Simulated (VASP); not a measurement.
# Mo2S4I in VASP: settings compared

The runs below take Mo2S4I through single point, with PBE+D4, PBE+D3(BJ).

Everything below comes from runs of VASP 6.6.1. Logs are shortened: lines on timing, memory, paths and dates and some standing lists are left out, and cuts for length are marked.

### 1 The cell of the first run

The cell holds a slab with vacuum, 14 atoms: a = 6.326 Å, b = 6.326 Å, c = 23.767 Å, α = 90.00°, β = 90.00°, γ = 120.00°.

### 2 Single point, PBE+D4

Contents of INCAR:

```
  PREC = Accurate
  ENCUT = 520
  EDIFF = 1E-6
  ISMEAR = -1
  SIGMA = 0.05
  LREAL = False
  LASPH = True
  NELM = 100
  ALGO = Normal
  ISIF = 2
  LWAVE = False
  LCHARG = False
  LDIPOL = True
  IDIPOL = 3
  DIPOL = 0.5 0.5 0.438
  GGA = PE
  IVDW = 13
  NBANDS = 72
```

Contents of KPOINTS:

```
regular mesh
0
Gamma
  5 5 1
```

Contents of POSCAR:

```
Mo2S4I
1.0
    6.3260014271      0.0000000001      0.0000000000
   -3.1630007136      5.4784779402      0.0000000000
    0.0000000000      0.0000000000     23.7674933650
S Mo I
8 4 2
Direct
    0.6666666667      0.3333333333      0.3365941825
    0.6666666667      0.8333333333      0.3365941825
    0.1666666667      0.3333333333      0.3365941825
    0.1666666667      0.8333333333      0.3365941825
    0.6664097453      0.3335902547      0.4680349505
    0.6664097453      0.8328194906      0.4680349505
    0.1671805094      0.3335902547      0.4680349505
    0.1666666667      0.8333333333      0.4682940803
    0.3332466434      0.1664932868      0.4023315358
    0.3332466434      0.6667533566      0.4023315358
    0.8333333333      0.1666666667      0.4024091019
    0.8335067132      0.6667533566      0.4023315358
    0.5000000000      0.5000000000      0.5954286914
    0.5000000000      0.5000000000      0.7090786700
```

Potentials or basis: VASP PAW PBE potentials, release 64 (S, Mo_sv, I).

The run is started by

```console
$ cat potpaw_PBE.64/S/POTCAR potpaw_PBE.64/Mo_sv/POTCAR potpaw_PBE.64/I/POTCAR > POTCAR
$ mpirun -np 1 vasp_std > vasp.out
```

OUTCAR:

```text
PREC = Accurate
   ENCUT = 520
   EDIFF = 1E-6
   ISMEAR = -1
   LREAL = False
   LASPH = True
   NELM = 100
   ISIF = 2
   GGA = PE
   IVDW = 13

 ion  position               nearest neighbor table
   1  0.667  0.333  0.337-  12 2.40   9 2.40  11 2.40
   2  0.667  0.833  0.337-  12 2.40  10 2.40  11 2.40
   3  0.167  0.333  0.337-   9 2.40  10 2.40  11 2.40
   4  0.167  0.833  0.337-  10 2.40   9 2.40  12 2.40
   5  0.666  0.334  0.468-  12 2.40   9 2.40  11 2.40
   6  0.666  0.833  0.468-  12 2.40  10 2.40  11 2.40
   7  0.167  0.334  0.468-   9 2.40  10 2.40  11 2.40
   8  0.167  0.833  0.468-  10 2.41   9 2.41  12 2.41
   9  0.333  0.166  0.402-   7 2.40   5 2.40   4 2.40   3 2.40   1 2.40   8 2.41  10 3.16  12 3.16
                            11 3.16  11 3.16  10 3.16  12 3.16
  10  0.333  0.667  0.402-   7 2.40   6 2.40   4 2.40   3 2.40   2 2.40   8 2.41   9 3.16  12 3.16
                            11 3.16  11 3.16   9 3.16  12 3.16
  11  0.833  0.167  0.402-   5 2.40   6 2.40   7 2.40   1 2.40   2 2.40   3 2.40  12 3.16   9 3.16
                            10 3.16  10 3.16  12 3.16   9 3.16
  12  0.834  0.667  0.402-   6 2.40   5 2.40   4 2.40   2 2.40   1 2.40   8 2.41  10 3.16   9 3.16
                            11 3.16  11 3.16  10 3.16   9 3.16
  13  0.500  0.500  0.595-  14 2.70
  14  0.500  0.500  0.709-  13 2.70

  LATTYP: Found a hexagonal cell.
 ALAT       =     6.3260014271
 C/A-ratio  =     3.7571116034

  Lattice vectors:

 A1 = (   6.3260014271,   0.0000000001,   0.0000000000)
 A2 = (  -3.1630007136,   5.4784779402,   0.0000000000)
 A3 = (   0.0000000000,   0.0000000000,  23.7674933650)

Analysis of symmetry for initial positions (statically):
=====================================================================
 Subroutine PRICEL returns:
 Original cell was already a primitive cell.

 Routine SETGRP: Setting up the symmetry group for a
 hexagonal supercell.

 Subroutine GETGRP returns: Found  6 space group operations
 (whereof  2 operations were pure point group operations)
 out of a pool of 24 trial point group operations.

The static configuration has the point symmetry C_1h.
 The point group associated with its full space group is C_3v.

Analysis of symmetry for dynamics (positions and initial velocities):
=====================================================================
 Subroutine PRICEL returns:
 Original cell was already a primitive cell.

 Routine SETGRP: Setting up the symmetry group for a
 hexagonal supercell.

 Subroutine GETGRP returns: Found  6 space group operations
 (whereof  2 operations were pure point group operations)
 out of a pool of 24 trial point group operations.

The dynamic configuration has the point symmetry C_1h.
 The point group associated with its full space group is C_3v.

 Subroutine INISYM returns: Found  6 space group operations
 (whereof  2 operations are pure point group operations),
 and found     1 'primitive' translations

----------------------------------------------------------------------------------------

                                     Primitive cell

  volume of cell :     823.7067

  direct lattice vectors                    reciprocal lattice vectors
     6.326001427  0.000000000  0.000000000     0.158077739  0.091266225  0.000000000
    -3.163000714  5.478477940  0.000000000    -0.000000000  0.182532450  0.000000000
     0.000000000  0.000000000 23.767493365     0.000000000  0.000000000  0.042074273

  length of vectors
     6.326001427  6.326001427 23.767493365     0.182532450  0.182532450  0.042074273

  position of ions in fractional coordinates (direct lattice)
     0.666666667  0.333333333  0.336594183
     0.666666667  0.833333333  0.336594183
     0.166666667  0.333333333  0.336594183
     0.166666667  0.833333333  0.336594183
     0.666409745  0.333590255  0.468034950
     0.666409745  0.832819491  0.468034950
     0.167180509  0.333590255  0.468034950
     0.166666667  0.833333333  0.468294080
     0.333246643  0.166493287  0.402331536
     0.333246643  0.666753357  0.402331536
     0.833333333  0.166666667  0.402409102
     0.833506713  0.666753357  0.402331536
     0.500000000  0.500000000  0.595428691
     0.500000000  0.500000000  0.709078670

  ion indices of the primitive-cell ions
   primitive index   ion index
                 1           1
                 2           2
                 3           3
                 4           4
                 5           5
                 6           6
                 7           7
                 8           8
                 9           9
                10          10
                11          11
                12          12
                13          13
                14          14

----------------------------------------------------------------------------------------

 KPOINTS: regular mesh

Automatic generation of k-mesh.
 Grid dimensions read from file:
 generate k-points for:    5    5    1

 Generating k-lattice:

  Cartesian coordinates                     Fractional coordinates (reciprocal lattice)
     0.031615548  0.018253245  0.000000000     0.200000000 -0.000000000  0.000000000
    -0.000000000  0.036506490  0.000000000     0.000000000  0.200000000  0.000000000
     0.000000000  0.000000000  0.042074273     0.000000000  0.000000000  1.000000000

  Length of vectors
     0.036506490  0.036506490  0.042074273

  Shift w.r.t. Gamma in fractional coordinates (k-lattice)
     0.000000000  0.000000000  0.000000000

 Subroutine IBZKPT returns following result:
 ===========================================

 Found      5 irreducible k-points:

 Following reciprocal coordinates:
            Coordinates               Weight
  0.000000  0.000000  0.000000      1.000000
  0.200000 -0.000000  0.000000      6.000000
  0.400000 -0.000000  0.000000      6.000000
  0.200000  0.200000  0.000000      6.000000
  0.400000  0.200000  0.000000      6.000000
   k-points           NKPTS =      5   k-points in BZ     NKDIM =      5   number of bands    NBANDS=     72
   number of dos      NEDOS =    301   number of ions     NIONS =     14
   total plane-waves  NPLWV = 414720
   dimension x,y,z NGX =    48 NGY =   48 NGZ =  180
   dimension x,y,z NGXF=    96 NGYF=   96 NGZF=  360
   ions per type =               8   4   2
   NGX,Y,Z   is equivalent  to a cutoff of  12.61, 12.61, 12.59 a.u.
   NGXF,Y,Z  is equivalent  to a cutoff of  25.23, 25.23, 25.18 a.u.
 SYSTEM =  unknown system
   PREC   = accura    normal or accurate (medium, high low for compatibility)
   ISTART =      0    job   : 0-new  1-cont  2-samecut
   ICHARG =      2    charge: 1-file 2-atom 10-const
   ISPIN  =      1    spin polarized calculation?
   LNONCOLLINEAR =      F non collinear calculations
   LSORBIT =      F    spin-orbit coupling
   LASPH  =      T    aspherical Exc in radial PAW
   ENCUT  =  520.0 eV  38.22 Ry    6.18 a.u.  11.76 11.76 44.19*2*pi/ulx,y,z
   NELM   =    100;   NELMIN=  2; NELMDL= -5     # of ELM steps
   EDIFF  = 0.1E-05   stopping-criterion for ELM
   LREAL  =      F    real-space projection
[... 7 lines left out ...]
   TEBEG  =    0.0;   TEEND  =   0.0 temperature during run
   PSTRESS=    0.0 pullay stress
   NELECT =     118.0000    total number of electrons
   NUPDOWN=      -1.0000    fix difference up-down
   EMIN   =  10.00;   EMAX   =-10.00  energy-range for DOS
   EFERMI =   0.00;   METHOD = LEGACY
   ISMEAR =    -1;   SIGMA  =   0.05  broadening in eV -4-tet -1-fermi 0-gaus
   EFERMI_NEDOS =   21; number of points for ismear=-14 and -15
   IALGO  =     38    algorithm
   IMIX   =      4    mixing-type and parameters
     AMIX     =   0.40;   BMIX     =  1.00
     AMIX_MAG =   1.60;   BMIX_MAG =  1.00
  volume/ion in A,a.u.               =      58.84       397.05
  Fermi-wavevector in a.u.,A,eV,Ry     =   0.856600  1.618739  9.983455  0.733763
  Thomas-Fermi vector in A             =   1.973526
   LORBIT       =      0    0 simple, 1 ext, 2 COOP (PROOUT), +10 PAW based schemes
   GGA     = PE    functional components
   LHFCALC =     F    Hartree Fock is set to
   AEXX    =    0.0000 exact exchange contribution
   IVDW    =    13    specifies the selected vdW correction
   LEPSILON=     F    determine dielectric tensor
   LRPA    =     F    only Hartree local field effects (RPA)
 non-spin polarized calculation
  energy-cutoff  :      520.00
  volume of cell :      823.71
 maximum number of plane-waves:     22223
 NGX is ok and might be reduce to    48
   NGX = 23   NGY = 23   NGZ = 89

 dipolmoment           0.000000      0.000000     -0.016780 electrons x Angstroem

 number of electron     118.0000001 magnetization

 dipolmoment           0.000000      0.000000      0.048611 electrons x Angstroem

 Free energy of the ion-electron system (eV)
  ---------------------------------------------------
  ext. energy  EPLUGINS =         0.00000000
  ---------------------------------------------------
  free energy    TOTEN  =       -90.08260667 eV

  energy without entropy =      -90.08260543  energy(sigma->0) =      -90.08260605

 E-fermi :  -1.0141     XC(G=0):  -4.3194

 val. band max:       -1.7476632776   @ k =   0.0000   0.0000   0.0000
 cond. band min:      -0.3407787065   @ k =   0.4000   0.2000   0.0000
 fundamental gap:      1.4068845711
 Fermi energy:        -1.0141462198

 k-point     1 :       0.0000    0.0000    0.0000
  band No.  band energies     occupation
      1     -62.7617      2.00000
      2     -62.7264      2.00000
      3     -62.7150      2.00000
      4     -62.7150      2.00000
      5     -37.0840      2.00000
      6     -37.0840      2.00000
[... 359 lines left out ...]
     70       1.0821      0.00000
     71       1.2730      0.00000
 [bands above 71 left out]

------------------------ aborting loop because EDIFF is reached ----------------------------------------

 vacuum level on the upper side and lower side of the slab       (xc-potential included)        -0.088        -0.322

  DFT-D4 for vdW energy calculation

  Edisp (eV):   -4.48232

  FORCE on cell =-STRESS in cart. coord.  units (eV):
  Direction    XX          YY          ZZ          XY          YZ          ZX
  --------------------------------------------------------------------------------------
  -------------------------------------------------------------------------------------
  Total      -1.48223    -1.48223    -0.34243    -0.00000     0.00000    -0.00000
  in kB      -2.88305    -2.88305    -0.66605    -0.00000     0.00000    -0.00000
  external pressure =       -2.14 kB  Pullay stress =        0.00 kB

 VOLUME and BASIS-vectors are now :
 -----------------------------------------------------------------------------
  energy-cutoff  :      520.00
  volume of cell :      823.71
      direct lattice vectors                 reciprocal lattice vectors
     6.326001427  0.000000000  0.000000000     0.158077739  0.091266225  0.000000000
    -3.163000714  5.478477940  0.000000000    -0.000000000  0.182532450  0.000000000
     0.000000000  0.000000000 23.767493365     0.000000000  0.000000000  0.042074273

 POSITION                                       TOTAL-FORCE (eV/Angst)
 -----------------------------------------------------------------------------------
      3.16300      1.82616      8.00000         0.012689     -0.007326      0.017581
      1.58150      4.56540      8.00000        -0.000000      0.014652      0.017581
      0.00000      1.82616      8.00000        -0.012689     -0.007326      0.017581
     -1.58150      4.56540      8.00000         0.000000      0.000000      0.006468
      3.16056      1.82757     11.12402        -0.000749      0.000432     -0.018638
      1.58150      4.56258     11.12402         0.000000     -0.000865     -0.018638
      0.00244      1.82757     11.12402         0.000749      0.000432     -0.018638
     -1.58150      4.56540     11.13018         0.000000      0.000000     -0.015502
      1.58150      0.91213      9.56241        -0.000000      0.000091      0.001146
     -0.00082      3.65279      9.56241         0.000079     -0.000045      0.001146
      4.74450      0.91308      9.56426         0.000000      0.000000     -0.000095
      3.16382      3.65279      9.56241        -0.000079     -0.000045      0.001146
      1.58150      2.73924     14.15185         0.000000      0.000000      0.030266
      1.58150      2.73924     16.85302         0.000000      0.000000     -0.021402
 -----------------------------------------------------------------------------------
    total drift:                                0.000000      0.000000      0.000058

  FREE ENERGIE OF THE ION-ELECTRON SYSTEM (eV)
  ---------------------------------------------------
  free  energy   TOTEN  =       -94.5649240308 eV

  energy  without entropy=      -94.5649227974  energy(sigma->0) =      -94.56492341

 vacuum level on the upper side and lower side of the slab         4.036         3.799
```

It took 8.2 min on 1 thread of Intel Xeon 6975P-C (Granite Rapids), shared host; peak memory 0.9 GiB.

Results:

| Property | Result |
| --- | --- |
| Free energy | -94.5649 eV |
| Largest force | 0.030 eV/Å |
| Band gap on the k mesh | 1.41 eV (least direct gap 1.45 eV) |
| Dispersion energy per atom | -0.320 eV |

Forces on the atoms (eV/Å):
```
S    0.013 -0.007  0.018
S    0.000  0.015  0.018
S   -0.013 -0.007  0.018
S    0.000  0.000  0.006
S   -0.001  0.000 -0.019
S    0.000 -0.001 -0.019
S    0.001  0.000 -0.019
S    0.000  0.000 -0.016
Mo   0.000  0.000  0.001
Mo   0.000  0.000  0.001
Mo   0.000  0.000  0.000
Mo   0.000  0.000  0.001
I    0.000  0.000  0.030
I    0.000  0.000 -0.021
```

Levels at points of the mesh, in eV from the valence-band top:
```tsv
k point	band 57	band 58	band 59	band 60	band 61	band 62
(0.00, 0.00, 0.00)	-0.22	0.00	0.00	1.83	2.14	2.14
```

Caveat: spin-orbit coupling is left out, which moves the levels of the heavy elements.

### 3 Single point, PBE+D3(BJ)

Contents of INCAR:

```
PREC = Accurate ; ENCUT = 520
EDIFF = 1E-7 ; ISMEAR = -1
SIGMA = 0.05 ; LREAL = False
LASPH = True ; NELM = 100
ALGO = Normal ; ISIF = 2
LWAVE = False ; LCHARG = True
LDIPOL = True ; IDIPOL = 3
DIPOL = 0.5 0.5 0.438 ; GGA = PE
IVDW = 12 ; LELF = True
LVHAR = True ; LVACPOTAV = True
NBANDS = 72
```

Contents of KPOINTS:

```
Automatic mesh
0
Gamma
  5 5 1
```

Contents of POSCAR:

```
Mo2S4I
1.0
    6.3260014271      0.0000000001      0.0000000000
   -3.1630007136      5.4784779402      0.0000000000
    0.0000000000      0.0000000000     23.7674933650
S Mo I
8 4 2
Direct
    0.6666666667      0.3333333333      0.3365941825
    0.6666666667      0.8333333333      0.3365941825
    0.1666666667      0.3333333333      0.3365941825
    0.1666666667      0.8333333333      0.3365941825
    0.6664088445      0.3335911555      0.4681519543
    0.6664088445      0.8328176889      0.4681519543
    0.1671823111      0.3335911555      0.4681519543
    0.1666666667      0.8333333333      0.4683831633
    0.3332527004      0.1665054008      0.4023845572
    0.3332527004      0.6667472996      0.4023845572
    0.8333333333      0.1666666667      0.4024668440
    0.8334945992      0.6667472996      0.4023845572
    0.5000000000      0.5000000000      0.5963213005
    0.5000000000      0.5000000000      0.7099631437
```

Potentials or basis: VASP PAW PBE potentials, release 64 (S, Mo_sv, I).

The run is started by

```console
$ cat potpaw_PBE.64/S/POTCAR potpaw_PBE.64/Mo_sv/POTCAR potpaw_PBE.64/I/POTCAR > POTCAR
$ mpirun -np 1 vasp_std > vasp.out
```

It took 36 min on 1 thread of Intel Xeon 8259CL, shared host; peak memory 0.96 GiB.

It converged, with:

```yaml
Free_energy: -94.3416 eV
Largest_force: 0.029 eV/Å
Band_gap_on_the_k_mesh: 1.41 eV (least direct gap 1.46 eV)
Dispersion_energy_per_atom: -0.304 eV
```

Forces in eV/Å, atoms in the order of the input:
```
S    0.013 -0.008  0.011
S    0.000  0.015  0.011
S   -0.013 -0.008  0.011
S    0.000  0.000 -0.001
S   -0.001  0.001 -0.010
S    0.000 -0.002 -0.010
S    0.001  0.001 -0.010
S    0.000  0.000 -0.007
Mo   0.000  0.000  0.004
Mo   0.000  0.000  0.004
Mo   0.000  0.000  0.002
Mo   0.000  0.000  0.004
I    0.000  0.000  0.021
I    0.000  0.000 -0.029
```

Levels at points of the mesh, in eV from the valence-band top:
| k point | band 57 | band 58 | band 59 | band 60 | band 61 | band 62 |
| --- | --- | --- | --- | --- | --- | --- |
| (0.00, 0.00, 0.00) | -0.22 | 0.00 | 0.00 | 1.82 | 2.15 | 2.15 |

Caveat: three body term missing; spin-orbit coupling is left out, which moves the levels of the heavy elements.

### 4 Single point, PBE+D3(BJ)

Contents of INCAR:

```
  PREC = Accurate
  ENCUT = 520
  EDIFF = 1E-6
  ISMEAR = -1
  SIGMA = 0.05
  LREAL = False
  LASPH = True
  NELM = 60
  ALGO = Normal
  ISIF = 2
  LWAVE = False
  LCHARG = True
  LDIPOL = True
  IDIPOL = 3
  DIPOL = 0.5 0.5 0.430
  GGA = PE
  IVDW = 12
  LELF = True
  LVHAR = True
  LVACPOTAV = True
  NBANDS = 72
```

KPOINTS is that of step 3.

Contents of POSCAR:

```
Mo2S4I
1.0
    6.3260014271      0.0000000000      0.0000000000
   -3.1630007137      5.4784779403      0.0000000000
    0.0000000000      0.0000000000     23.7674933650
S Mo I
8 4 2
Direct
    0.6666666667      0.3333333333      0.3365941825
    0.6666666667      0.8333333333      0.3365941825
    0.1666666667      0.3333333333      0.3365941825
    0.1666666667      0.8333333333      0.3365941825
    0.6666666667      0.3333333333      0.4629639818
    0.6666666667      0.8333333333      0.4629639818
    0.1666666667      0.3333333333      0.4629639818
    0.1666666667      0.8333333333      0.4629639818
    0.3333333333      0.1666666667      0.3997919639
    0.3333333333      0.6666666667      0.3997919639
    0.8333333333      0.1666666667      0.3997919639
    0.8333333333      0.6666666667      0.3997919639
    0.5000000000      0.5000000000      0.5521614401
    0.5000000000      0.5000000000      0.6684547302
```

The run is started by

```console
$ cat potpaw_PBE.64/S/POTCAR potpaw_PBE.64/Mo_sv/POTCAR potpaw_PBE.64/I/POTCAR > POTCAR
$ mpirun -np 1 vasp_std > vasp.out
```

Run time: 26 min. Hardware: 1 thread of Intel Xeon 8259CL, shared host; peak memory 0.93 GiB.

The run converged. Its results:

```
Free energy                : -92.9902 eV
Largest force              : 3.308 eV/Å
Band gap on the k mesh     : 0.97 eV
Dispersion energy per atom : -0.323 eV
```

Forces in eV/Å, atoms in the order of the input:
```
S    0.017 -0.010 -1.257
S    0.000  0.020 -1.257
S   -0.017 -0.010 -1.257
S    0.000  0.000 -1.240
S    0.443 -0.256  0.434
S    0.000  0.511  0.434
S   -0.443 -0.256  0.434
S    0.000  0.000  1.373
Mo   0.000 -0.025 -0.202
Mo  -0.021  0.012 -0.202
Mo   0.000  0.000 -0.405
Mo   0.021  0.012 -0.202
I    0.000  0.000  3.308
I    0.000  0.000  0.036
```

Levels at points of the mesh, in eV from the valence-band top:
```
           k point  band 55  band 56  band 57  band 58  band 59  band 60  band 61  band 62  band 63  band 64
(0.00, 0.00, 0.00)    -1.10    -1.10    -0.25    -0.09    -0.09     1.54     1.75     1.77     1.77     2.27
```

Caveat: three body term missing; spin-orbit coupling is left out, which moves the levels of the heavy elements.

### 5 Summary

| level | cell | gap on the mesh (eV) | largest force (eV/Å) |
| --- | --- | --- | --- |
| PBE+D4 | as given, atomic positions A | 1.41 | 0.03 |
| PBE+D3(BJ) | as given, atomic positions B | 1.41 | 0.03 |
| PBE+D3(BJ) | as given, atomic positions C | 0.97 | 3.31 |

Alike in all rows: task single point; potentials or basis VASP PAW PBE potentials, release 64 (S, Mo_sv, I); no spin polarisation; k mesh 5 × 5 × 1; cutoff (eV) 520; smearing fermi-dirac 0.05 eV.

Caveats: spin-orbit coupling is left out, which moves the levels of the heavy elements; three body term missing (at least some runs).

Absolute energies hang on the potentials; compare differences alone.
